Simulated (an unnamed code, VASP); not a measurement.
One calculation of GaN, two programs

```
CELL_PARAMETERS angstrom
4.50700 0.00000 0.00000
0.00000 2.25350 -2.25350
0.00000 11.00314 11.00314
ATOMIC_POSITIONS crystal
Ga 0.00000 0.00000 0.56320
Ga 0.50000 0.50000 0.05119
Ga 0.00000 0.00000 0.15359
Ga 0.50000 0.50000 0.25600
Ga 0.00000 0.00000 0.35840
Ga 0.50000 0.50000 0.46080
N 0.75000 0.00000 0.25600
N 0.25000 0.50000 0.35840
N 0.75000 0.00000 0.46080
N 0.25000 0.50000 0.56320
N 0.75000 0.00000 0.05119
N 0.25000 0.50000 0.15359
```

Alike in both runs: task single point; functional r2SCAN; k mesh 6 × 8 × 3; occupations gaussian, width 0.05 eV; no spin polarisation.

|  | VASP | unnamed code |
| --- | --- | --- |
| version | VASP 6.6.1 | unnamed code |
| potentials or method | VASP PAW PBE potentials, release 64 (Ga_d, N), cutoff 520 eV | scalar-relativistic, plane waves, PAW |
| valence electrons in the cell | 108 | 108 |

The unnamed code gave:

```
gap on the k mesh at the Fermi level (eV) : 1.07
least direct gap on the mesh (eV)         : 1.09
rms of the force components (eV/Å)        : 0.880
```

What did VASP give for the same quantities?

gap on the k mesh at the Fermi level (eV): 1.05; least direct gap on the mesh (eV): 1.07; rms of the force components (eV/Å): 0.868.

VASP's potentials were made for PBE, not for r2SCAN. Atom by atom the forces differ by 0.022 eV/Å (rms over components). With one functional, cell and mesh, what is left measures potentials, basis and numerics.

Time and hardware:

- unnamed code: 26 s of wall time on 2 threads of an Intel Xeon 6975P-C (Granite Rapids), started by `dft run input.yaml --threads 2 --pin off --max-ram 5120MiB --backend cpu --events-out ev --progress --plain --runs-dir out`.

Each time is that of a single run on a host shared with other jobs, which can slow it. A run may also have computed things that aren't shown. The unnamed code was a development build.
